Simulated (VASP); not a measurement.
Crystal: BN.

```
B N
1.0
     0.00000    1.74583    1.74583
     1.74583    0.00000    1.74583
     1.74583    1.74583    0.00000
B N
1 1
Direct
  0.00000 0.00000 0.00000
  0.50000 0.50000 0.50000
```

Base run:

```yaml
Program: VASP 6.6.1
Functional: PBE
Potentials_or_basis: VASP PAW PBE potentials, release 64 (B, N)
Cutoff: 600 eV
k_mesh: 12 × 12 × 12
Occupations: gaussian, width 0.01 eV
Spin: no spin polarisation
```

Its results: band gap on the k mesh 1.20 eV, indirect (least direct gap 5.85 eV); pressure 3.6 GPa.

Problem. The run is repeated on the same cell with these changes: k mesh from 12 × 12 × 12 to 16 × 16 × 16. What comes out?

Solution. Band gap on the k mesh 1.25 eV, indirect (least direct gap 5.85 eV); pressure 3.6 GPa.

A k mesh can miss the band edges.

Of two timed runs behind this (PBE single point; inputs of 2 atoms), the shorter needed 6.5 s of wall time and the longer 8.9 s, on one MPI rank of Intel Xeon Platinum 8559C (Emerald Rapids). The hosts were shared with other jobs.
